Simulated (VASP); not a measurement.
Crystal: Ge.

```
Ge
1.0
     1.48805   -2.59469    0.00000
     1.48805    2.59469    0.00000
     0.00000    0.00000    4.72760
Ge
2
Cartesian
  1.4881 -0.8643 1.1819
  1.4881 0.8643 3.5457
```

This isn't the form of Ge at room conditions, which is diamond.

Base run:

| Quantity | Value |
| --- | --- |
| Program | VASP 6.6.1 |
| Functional | LDA |
| Potentials or basis | VASP PAW LDA potentials, release 64 (Ge_d) |
| Cutoff | 500 eV |
| k mesh | 11 × 11 × 6 |
| Occupations | fermi-dirac, width 0.1 eV |
| Spin | no spin polarisation |

Its results: band gap on the k mesh zero (bands 14 and 15 overlap by 9.24 eV); pressure -1.3 GPa; largest force 0.005 eV/Å.

The run is repeated on the same cell with these changes: k mesh from 11 × 11 × 6 to 4 × 4 × 2. What comes out?

Band gap on the k mesh zero (bands 14 and 15 overlap by 7.93 eV); pressure -5.1 GPa; largest force 0.007 eV/Å.

Caveats: some runs use coarse meshes; the stress differs along the axes, from -3 to 3 GPa (at least some runs).

Time and hardware: of two timed runs behind this (LDA single point; inputs of 2 atoms), the shorter took 3.8 s of wall time and the longer 75 s, on one MPI rank of Intel Xeon 8481C. Launch command: `mpirun -np 1 vasp_std > vasp.out`. The hosts were shared, so the times are rough.
